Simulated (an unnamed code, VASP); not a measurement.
# One calculation of Zr, two programs

POSCAR

```
Zr
1.0
    3.1699799649      0.0000000000      0.0000000000
   -1.5849899824      2.7452831791      0.0000000000
    0.0000000000      0.0000000000     30.3721072090
Zr
5
Direct
    0.3333333333      0.6666666667      0.2304746244
    0.6666666667      0.3333333333      0.3113321847
    0.3333333333      0.6666666667      0.3990040294
    0.6666666667      0.3333333333      0.4855823859
    0.3333333333      0.6666666667      0.5698542205
```

File INCAR.step1:

```
SYSTEM = Zr
  PREC = Accurate
  ENCUT = 440
  ISMEAR = 1
  SIGMA = 0.1
  LREAL = .False.
  LASPH = .True.
  NELM = 120
  LDIPOL = .True.
  IDIPOL = 3
  DIPOL = 0.5 0.5 0.399
  NBANDS = 38
  GGA = PE
  ALGO = Normal
  EDIFF = 1E-5
  LWAVE = .True.
  LCHARG = .False.
  GGA_COMPAT = .False.
  NELMDL = -8
```

Contents of INCAR.step2:

```
SYSTEM = Zr
  PREC = Accurate
  ENCUT = 440
  EDIFF = 1E-6
  ISMEAR = 1
  SIGMA = 0.1
  LREAL = .False.
  LASPH = .True.
  NELM = 120
  ALGO = Normal
  ISIF = 2
  LWAVE = .False.
  LCHARG = .True.
  LDIPOL = .True.
  IDIPOL = 3
  DIPOL = 0.5 0.5 0.399
  METAGGA = R2SCAN
  LMIXTAU = .True.
  LUSE_VDW = .True.
  IVDW_NL = 2
  BPARAM = 11.95
  CPARAM = 0.0093
  LELF = .True.
  LVHAR = .True.
  LVACPOTAV = .True.
  NBANDS = 38
  ISTART = 1
  GGA_COMPAT = .False.
```

KPOINTS

```
regular mesh
0
Gamma
  15 15 1
  0 0 0
```

Input for the unnamed code:

```yaml
crystal:
  lattice:
    - [3.1699799649, 0.0, 0.0]
    - [-1.5849899824, 2.7452831791, 0.0]
    - [0.0, 0.0, 30.372107209]
  atoms:
    - { symbol: Zr, position: [0.3333333333, 0.6666666667, 0.2304746244] }
    - { symbol: Zr, position: [0.6666666667, 0.3333333333, 0.3113321847] }
    - { symbol: Zr, position: [0.3333333333, 0.6666666667, 0.3990040294] }
    - { symbol: Zr, position: [0.6666666667, 0.3333333333, 0.4855823859] }
    - { symbol: Zr, position: [0.3333333333, 0.6666666667, 0.5698542205] }
basis:
  ecutwfc: 500
kpoints:
  mp_grid: { grid: [15, 15, 1] }
hamiltonian:
  xc: r2scan
  dispersion: rvv10
  pseudopotentials: { kind: paw, paw: { folder: soft_1 } }
scf:
  occupations: { method: methfessel_paxton, width: 0.1 }
  n_extra_bands: 7
  max_iter: 160
output:
  forces: true
  eigenvalues: true
efield:
  axis: 3
  dipole_correction: true
```

Alike in both runs: task single point; functional r2SCAN; dispersion rVV10; k mesh 15 × 15 × 1; occupations methfessel-paxton of order 1, width 0.1 eV; no spin polarisation.

|  | VASP | unnamed code |
| --- | --- | --- |
| version | VASP 6.6.1 | unnamed code |
| potentials or method | VASP PAW PBE potentials, release 64 (Zr_sv) | scalar-relativistic, plane waves, PAW |
| plane-wave cutoff (eV) | 440 | 500 |
| valence electrons in the cell | 60 | 60 |

The unnamed code gave:

- gap on the k mesh at the Fermi level (eV): none
- rms of the force components (eV/Å): 0.165

Task: Which values does VASP return?

Result: gap on the k mesh at the Fermi level (eV): none; rms of the force components (eV/Å): 0.164.

VASP's potentials were made for PBE, not for r2SCAN. Atom by atom the forces differ by 0.003 eV/Å (rms over components). A gap of «none» marks a metal or a gap that the smearing closes.

Time and hardware:

|  | unnamed code | VASP |
| --- | --- | --- |
| wall time | 16 s | not given |
| run on | 4 threads | 1 core |
| processor | Intel Xeon Platinum 8488C (Sapphire Rapids) | virtual AMD Turin |
| launch command | `dft run input.yaml --threads 4 --pin off --max-ram 10240MiB --backend cpu --events-out ev --progress --plain --runs-dir out` | `mpirun -np 1 vasp_std > vasp.out` |

Each time is that of a single run on a host shared with other jobs, which can slow it. A run may also have computed things that aren't shown. The unnamed code was a development build. These times show the scale of the cost.
